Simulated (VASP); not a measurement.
# TiB (I-4m2) in VASP: notebook

TiB is run at these levels: LDA; tasks: single point.

Everything below comes from runs of VASP 6.6.1. Logs are shortened: lines on timing, memory, paths and dates and some standing lists are left out, and cuts for length are marked.

## 1. The cell of the first run

Symmetry: I-4m2, No. 119, tetragonal system. Conventional cell: a = 2.971 Å, b = 2.971 Å, c = 4.391 Å, α = 90.00°, β = 90.00°, γ = 90.00°. Ti (site symmetry -4m2) has 4 B at 1.85 Å within 2.5 Å. B (site symmetry -4m2) has 4 Ti at 1.85 Å within 2.5 Å.

## 2. Single point, LDA (strain +0.0450 x Voigt [0, 0, 1, 0, 0, 0])

Input file INCAR:

```
SYSTEM = TiB
  PREC = Accurate
  ENCUT = 520
  EDIFF = 1E-6
  ISMEAR = 0
  SIGMA = 0.15
  LREAL = .FALSE.
  LASPH = .TRUE.
  NELM = 100
  ALGO = Normal
  ISIF = 2
  LWAVE = .FALSE.
  LCHARG = .FALSE.
  GGA = CA
  NBANDS = 14
```

Input file KPOINTS:

```
regular mesh
0
G
  20 20 20
  0 0 0
```

Input file POSCAR:

```
TiB
1.0
    0.0000000000      2.1010000000      2.1955450000
    2.1010000000      0.0000000000      2.1955450000
    2.1010000000      2.1010000000      0.0000000000
Ti B
1 1
Direct
    0.7500000000      0.7500000000      0.7500000000
    0.0000000000      0.0000000000      0.0000000000
```

Potentials or basis: VASP PAW LDA potentials, release 64 (Ti_sv, B).

Launch:

```sh
$ cat potpaw_LDA.64/Ti_sv/POTCAR potpaw_LDA.64/B/POTCAR > POTCAR
$ mpirun -np 1 vasp_std > vasp.out
```

OUTCAR:

```text
SYSTEM = TiB
   PREC = Accurate
   ENCUT = 520
   EDIFF = 1E-6
   ISMEAR = 0
   LREAL = .FALSE.
   LASPH = .TRUE.
   NELM = 100
   ISIF = 2
   GGA = CA

 ion  position               nearest neighbor table
   1  0.750  0.750  0.750-   2 1.85   2 1.85   2 1.85   2 1.85
   2  0.000  0.000  0.000-   1 1.85   1 1.85   1 1.85   1 1.85

  LATTYP: Found a body centered tetragonal cell.
 ALAT       =     2.9712626945
 C/A-ratio  =     1.4778531727

  Lattice vectors:

 A1 = (  -2.1010000000,   0.0000000000,   2.1955450000)
 A2 = (   2.1010000000,   0.0000000000,   2.1955450000)
 A3 = (   0.0000000000,   2.1010000000,  -2.1955450000)

Analysis of symmetry for initial positions (statically):
=====================================================================
 Subroutine PRICEL returns:
 Original cell was already a primitive cell.

 Routine SETGRP: Setting up the symmetry group for a
 body centered tetragonal supercell.

 Subroutine GETGRP returns: Found  8 space group operations
 (whereof  8 operations were pure point group operations)
 out of a pool of 16 trial point group operations.

The static configuration has the point symmetry D_2d.

Analysis of symmetry for dynamics (positions and initial velocities):
=====================================================================
 Subroutine PRICEL returns:
 Original cell was already a primitive cell.

 Routine SETGRP: Setting up the symmetry group for a
 body centered tetragonal supercell.

 Subroutine GETGRP returns: Found  8 space group operations
 (whereof  8 operations were pure point group operations)
 out of a pool of 16 trial point group operations.

The dynamic configuration has the point symmetry D_2d.

 Subroutine INISYM returns: Found  8 space group operations
 (whereof  8 operations are pure point group operations),
 and found     1 'primitive' translations

----------------------------------------------------------------------------------------

                                     Primitive cell

  volume of cell :      19.3832

  direct lattice vectors                    reciprocal lattice vectors
     0.000000000  2.101000000  2.195545000    -0.237981913  0.237981913  0.227733888
     2.101000000  0.000000000  2.195545000     0.237981913 -0.237981913  0.227733888
     2.101000000  2.101000000  0.000000000     0.237981913  0.237981913 -0.227733888

  length of vectors
     3.038851567  3.038851567  2.971262695     0.406366222  0.406366222  0.406366222

  position of ions in fractional coordinates (direct lattice)
[... 90 lines left out ...]
   NELECT =      15.0000    total number of electrons
   NUPDOWN=      -1.0000    fix difference up-down
   EMIN   =  10.00;   EMAX   =-10.00  energy-range for DOS
   EFERMI =   0.00;   METHOD = LEGACY
   ISMEAR =     0;   SIGMA  =   0.15  broadening in eV -4-tet -1-fermi 0-gaus
   EFERMI_NEDOS =   21; number of points for ismear=-14 and -15
   IALGO  =     38    algorithm
   IMIX   =      4    mixing-type and parameters
     AMIX     =   0.40;   BMIX     =  1.00
     AMIX_MAG =   1.60;   BMIX_MAG =  1.00
  volume/ion in A,a.u.               =       9.69        65.40
  Fermi-wavevector in a.u.,A,eV,Ry     =   1.503017  2.840289 30.736361  2.259059
  Thomas-Fermi vector in A             =   2.614182
   LORBIT       =      0    0 simple, 1 ext, 2 COOP (PROOUT), +10 PAW based schemes
   GGA     = CA    functional components
   LHFCALC =     F    Hartree Fock is set to
   AEXX    =    0.0000 exact exchange contribution
   IVDW    =     0    specifies the selected vdW correction
   LEPSILON=     F    determine dielectric tensor
   LRPA    =     F    only Hartree local field effects (RPA)
 non-spin polarized calculation
 Gauss-broadening in eV      SIGMA  =   0.15
  energy-cutoff  :      520.00
  volume of cell :       19.38
 maximum number of plane-waves:       548
   NGX = 11   NGY = 11   NGZ = 11

 number of electron      15.0000003 magnetization

 Free energy of the ion-electron system (eV)
  ---------------------------------------------------
  ext. energy  EPLUGINS =         0.00000000
  ---------------------------------------------------
  free energy    TOTEN  =       -12.53135303 eV

  energy without entropy =      -12.52166880  energy(sigma->0) =      -12.52651091

 E-fermi :   8.7084     XC(G=0): -12.7830

 val. band max:        8.7077034142   @ k =  -0.3000   0.0500   0.3000
 cond. band min:       8.7164001700   @ k =  -0.2500   0.1000   0.3000
 fundamental gap:      0.0086967558
 Fermi energy:         8.7084176466

 k-point     1 :       0.0000    0.0000    0.0000
  band No.  band energies     occupation
      1     -45.6030      2.00000
      2     -22.1311      2.00000
      3     -22.0863      2.00000
      4     -22.0863      2.00000
      5      -0.0852      2.00000
      6       6.7841      2.00000
      7       6.9391      2.00000
      8       6.9391      2.00000
      9      11.5473      0.00000
     10      12.0451      0.00000
     11      20.5590      0.00000
     12      20.6784      0.00000
     13      21.1991      0.00000
     14      21.1991      0.00000
[... 377 lines left out ...]
      1     -45.5160      2.00000
      2     -22.6828      2.00000
      3     -22.2368      2.00000
      4     -22.1522      2.00000
      5       2.6561      2.00000
      6       6.1479      2.00000
      7       7.3497      2.00000
      8       7.7460      2.00000
      9      11.8887      0.00000
     10      12.4033      0.00000
     11      15.5608      0.00000
     12      18.8486      0.00000
     13      19.5156      0.00000
     14      21.2860      0.00000

 [... further k-points ...]

------------------------ aborting loop because EDIFF is reached ----------------------------------------

  FORCE on cell =-STRESS in cart. coord.  units (eV):
  Direction    XX          YY          ZZ          XY          YZ          ZX
  --------------------------------------------------------------------------------------
  -------------------------------------------------------------------------------------
  Total       10.3703119     10.3703119     11.2314633      0.0000000      0.0000000      0.0000000
  in kB      857.1917014    857.1917014    928.3729579      0.0000000      0.0000000      0.0000000
  external PRESSURE =     880.9187869 kB  Pullay stress =       0.0000000 kB

 VOLUME and BASIS-vectors are now :
 -----------------------------------------------------------------------------
  energy-cutoff  :      520.00
  volume of cell :       19.38
      direct lattice vectors                 reciprocal lattice vectors
     0.000000000  2.101000000  2.195545000    -0.237981913  0.237981913  0.227733888
     2.101000000  0.000000000  2.195545000     0.237981913 -0.237981913  0.227733888
     2.101000000  2.101000000  0.000000000     0.237981913  0.237981913 -0.227733888

 POSITION                                       TOTAL-FORCE (eV/Angst)
 -----------------------------------------------------------------------------------
      3.15150      3.15150      3.29332         0.000000      0.000000      0.000000
      0.00000      0.00000      0.00000         0.000000      0.000000     -0.000000
 -----------------------------------------------------------------------------------
    total drift:                               -0.000001     -0.000001      0.000003

  FREE ENERGIE OF THE ION-ELECTRON SYSTEM (eV)
  ---------------------------------------------------
  free  energy   TOTEN  =       -12.5313530266 eV

  energy  without entropy=      -12.5216687998  energy(sigma->0) =      -12.52651091
```

It took 62 s on 1 thread of Intel Xeon 6975P-C (Granite Rapids), shared host; peak memory 0.28 GiB.

Results:

- Free energy: -12.5314 eV
- Pressure: 88.1 GPa
- Band gap on the k mesh: zero (an odd number of electrons rules out a gap without spin polarisation)

Levels at points of the mesh, in eV from the Fermi level:
```csv
k point,band 5,band 6,band 7,band 8,band 9,band 10,band 11,band 12
"(0.00, 0.00, 0.00)",-8.79,-1.92,-1.77,-1.77,2.84,3.34,11.85,11.97
"(0.50, 0.00, 0.00)",-5.49,-2.47,-1.36,-0.97,3.88,4.02,5.63,9.53
"(0.50, 0.50, 0.00)",-4.50,-4.15,0.61,1.92,1.92,4.50,5.88,5.88
"(0.50, 0.00, 0.50)",-4.50,-4.20,1.20,1.54,1.83,4.40,5.68,6.02
```

Caveat: the cell differs from its parent crystal (strain +0.0450 x Voigt [0, 0, 1, 0, 0, 0]); the stress differs along the axes, from 86 to 93 GPa; an odd number of electrons without spin polarisation forces a metal; a magnetic or distorted state may lie lower.

## 3. Single point, LDA (strain +0.0600 x Voigt [0, 0, 1, 0, 0, 0])

INCAR, as its differences from that of step 2:

```diff
@@ -8,3 +8,3 @@
   LASPH = .TRUE.
-  NELM = 100
+  NELM = 60
   ALGO = Normal
@@ -13,3 +13,2 @@
   LCHARG = .FALSE.
-  GGA = CA
   NBANDS = 14
```

Input file KPOINTS:

```
Automatic mesh
0
G
  20 20 20
  0 0 0
```

Input file POSCAR:

```
TiB
1.0
    0.0000000000      2.1010000000      2.2270600000
    2.1010000000      0.0000000000      2.2270600000
    2.1010000000      2.1010000000      0.0000000000
Ti B
1 1
Direct
    0.7500000000      0.7500000000      0.7500000000
    0.0000000000      0.0000000000      0.0000000000
```

Potentials or basis: VASP PAW LDA potentials, release 64 (Ti_sv, B).

Launch:

```sh
$ cat potpaw_LDA.64/Ti_sv/POTCAR potpaw_LDA.64/B/POTCAR > POTCAR
$ mpirun -np 1 vasp_std > vasp.out
```

OUTCAR:

```text
SYSTEM = TiB
   PREC = Accurate
   ENCUT = 520
   EDIFF = 1E-6
   ISMEAR = 0
   LREAL = .FALSE.
   LASPH = .TRUE.
   NELM = 60
   ISIF = 2

 ion  position               nearest neighbor table
   1  0.750  0.750  0.750-   2 1.86   2 1.86   2 1.86   2 1.86
   2  0.000  0.000  0.000-   1 1.86   1 1.86   1 1.86   1 1.86

  LATTYP: Found a body centered tetragonal cell.
 ALAT       =     2.9712626945
 C/A-ratio  =     1.4990663761

  Lattice vectors:

 A1 = (  -2.1010000000,   0.0000000000,   2.2270600000)
 A2 = (   2.1010000000,   0.0000000000,   2.2270600000)
 A3 = (   0.0000000000,   2.1010000000,  -2.2270600000)

Analysis of symmetry for initial positions (statically):
=====================================================================
 Subroutine PRICEL returns:
 Original cell was already a primitive cell.

 Routine SETGRP: Setting up the symmetry group for a
 body centered tetragonal supercell.

 Subroutine GETGRP returns: Found  8 space group operations
 (whereof  8 operations were pure point group operations)
 out of a pool of 16 trial point group operations.

The static configuration has the point symmetry D_2d.

Analysis of symmetry for dynamics (positions and initial velocities):
=====================================================================
 Subroutine PRICEL returns:
 Original cell was already a primitive cell.

 Routine SETGRP: Setting up the symmetry group for a
 body centered tetragonal supercell.

 Subroutine GETGRP returns: Found  8 space group operations
 (whereof  8 operations were pure point group operations)
 out of a pool of 16 trial point group operations.

The dynamic configuration has the point symmetry D_2d.

 Subroutine INISYM returns: Found  8 space group operations
 (whereof  8 operations are pure point group operations),
 and found     1 'primitive' translations

----------------------------------------------------------------------------------------

                                     Primitive cell

  volume of cell :      19.6614

  direct lattice vectors                    reciprocal lattice vectors
     0.000000000  2.101000000  2.227060000    -0.237981913  0.237981913  0.224511239
[... 119 lines left out ...]
  energy-cutoff  :      520.00
  volume of cell :       19.66
 maximum number of plane-waves:       548
   NGX = 11   NGY = 11   NGZ = 11

 number of electron      15.0000003 magnetization

 Free energy of the ion-electron system (eV)
  ---------------------------------------------------
  ext. energy  EPLUGINS =         0.00000000
  ---------------------------------------------------
  free energy    TOTEN  =       -12.68879185 eV

  energy without entropy =      -12.67854239  energy(sigma->0) =      -12.68366712

 E-fermi :   8.5628     XC(G=0): -12.7135

 val. band max:        8.5625556479   @ k =   0.3500   0.3000   0.0000
 cond. band min:       8.5636554748   @ k =  -0.2000   0.4500   0.3000
 fundamental gap:      0.0010998268
 Fermi energy:         8.5628464592

 k-point     1 :       0.0000    0.0000    0.0000
  band No.  band energies     occupation
      1     -45.7908      2.00000
      2     -22.3374      2.00000
      3     -22.2781      2.00000
      4     -22.2781      2.00000
      5      -0.2160      2.00000
      6       6.6415      2.00000
      7       6.8473      2.00000
      8       6.8473      2.00000
      9      11.2725      0.00000
     10      11.9258      0.00000
     11      20.1181      0.00000
     12      20.4054      0.00000
     13      20.9518      0.00000
     14      20.9518      0.00000
[... 377 lines left out ...]
      1     -45.7084      2.00000
      2     -22.8532      2.00000
      3     -22.4375      2.00000
      4     -22.3359      2.00000
      5       2.5000      2.00000
      6       5.9818      2.00000
      7       7.1846      2.00000
      8       7.6747      2.00000
      9      11.7018      0.00000
     10      12.2013      0.00000
     11      15.3074      0.00000
     12      18.5048      0.00000
     13      19.2195      0.00000
     14      21.0672      0.00000

 [... further k-points ...]

------------------------ aborting loop because EDIFF is reached ----------------------------------------

  FORCE on cell =-STRESS in cart. coord.  units (eV):
  Direction    XX          YY          ZZ          XY          YZ          ZX
  --------------------------------------------------------------------------------------
  -------------------------------------------------------------------------------------
  Total        9.8022325      9.8022325     10.8519872      0.0000000      0.0000000     -0.0000000
  in kB      798.7696663    798.7696663    884.3126528      0.0000000      0.0000000     -0.0000000
  external PRESSURE =     827.2839952 kB  Pullay stress =       0.0000000 kB

 VOLUME and BASIS-vectors are now :
 -----------------------------------------------------------------------------
  energy-cutoff  :      520.00
  volume of cell :       19.66
      direct lattice vectors                 reciprocal lattice vectors
     0.000000000  2.101000000  2.227060000    -0.237981913  0.237981913  0.224511239
     2.101000000  0.000000000  2.227060000     0.237981913 -0.237981913  0.224511239
     2.101000000  2.101000000  0.000000000     0.237981913  0.237981913 -0.224511239

 POSITION                                       TOTAL-FORCE (eV/Angst)
 -----------------------------------------------------------------------------------
      3.15150      3.15150      3.34059        -0.000000     -0.000000     -0.000000
      0.00000      0.00000      0.00000         0.000000      0.000000      0.000000
 -----------------------------------------------------------------------------------
    total drift:                               -0.000001     -0.000001      0.000002

  FREE ENERGIE OF THE ION-ELECTRON SYSTEM (eV)
  ---------------------------------------------------
  free  energy   TOTEN  =       -12.6887918473 eV

  energy  without entropy=      -12.6785423904  energy(sigma->0) =      -12.68366712
```

OSZICAR:

```text
N       E                     dE             d eps       ncg     rms          rms(c)
DAV:   1     0.121879600850E+03    0.12188E+03   -0.78828E+03 17962   0.128E+03
DAV:   2    -0.578002856979E+01   -0.12766E+03   -0.12109E+03 18628   0.335E+02
DAV:   3    -0.151272869049E+02   -0.93473E+01   -0.90529E+01 26768   0.851E+01
DAV:   4    -0.156990120685E+02   -0.57173E+00   -0.57091E+00 21206   0.155E+01
DAV:   5    -0.157082580593E+02   -0.92460E-02   -0.92451E-02 24140   0.195E+00    0.221E+01
DAV:   6    -0.126120128019E+02    0.30962E+01   -0.68866E+00 25716   0.407E+01    0.489E+00
DAV:   7    -0.126410343514E+02   -0.29022E-01   -0.80858E-01 18206   0.105E+01    0.459E+00
DAV:   8    -0.126815104935E+02   -0.40476E-01   -0.10125E-01 25758   0.259E+00    0.112E+00
DAV:   9    -0.126888080363E+02   -0.72975E-02   -0.14578E-02 18302   0.124E+00    0.168E-01
DAV:  10    -0.126888548851E+02   -0.46849E-04   -0.25177E-03 22378   0.492E-01    0.175E-01
DAV:  11    -0.126888043081E+02    0.50577E-04   -0.30317E-04 18212   0.182E-01    0.113E-01
DAV:  12    -0.126887921172E+02    0.12191E-04   -0.72582E-05 25320   0.107E-01    0.947E-03
DAV:  13    -0.126887918473E+02    0.26991E-06   -0.65126E-06 18362   0.228E-02
   1 F= -.12688792E+02 E0= -.12683667E+02  d E =-.102495E-01
```

Run time: 56 s. Hardware: 1 thread of Intel Xeon 6975P-C (Granite Rapids), shared host; peak memory 0.28 GiB.

What came out:

* Free energy: -12.6888 eV
* Pressure: 82.7 GPa
* Band gap on the k mesh: zero (an odd number of electrons rules out a gap without spin polarisation)

Stress tensor (GPa, compression positive):
```
79.88  0.00  0.00
 0.00 79.88  0.00
 0.00  0.00 88.43
```

Levels at points of the mesh, in eV from the Fermi level:
| k point | band 4 | band 5 | band 6 | band 7 | band 8 | band 9 | band 10 | band 11 | band 12 | band 13 |
| --- | --- | --- | --- | --- | --- | --- | --- | --- | --- | --- |
| (0.00, 0.00, 0.00) | -30.84 | -8.78 | -1.92 | -1.72 | -1.72 | 2.71 | 3.36 | 11.56 | 11.84 | 12.39 |
| (0.50, 0.00, 0.00) | -30.92 | -5.50 | -2.50 | -1.39 | -0.88 | 3.79 | 3.95 | 5.56 | 9.33 | 9.60 |
| (0.50, 0.50, 0.00) | -31.06 | -4.44 | -4.18 | 0.48 | 1.92 | 1.92 | 4.45 | 5.80 | 5.80 | 6.49 |
| (0.50, 0.00, 0.50) | -31.13 | -4.44 | -4.22 | 1.22 | 1.41 | 1.78 | 4.28 | 5.56 | 5.98 | 7.18 |

Caveat: the cell differs from its parent crystal (strain +0.0600 x Voigt [0, 0, 1, 0, 0, 0]); the stress differs along the axes, from 80 to 88 GPa; an odd number of electrons without spin polarisation forces a metal; a magnetic or distorted state may lie lower.
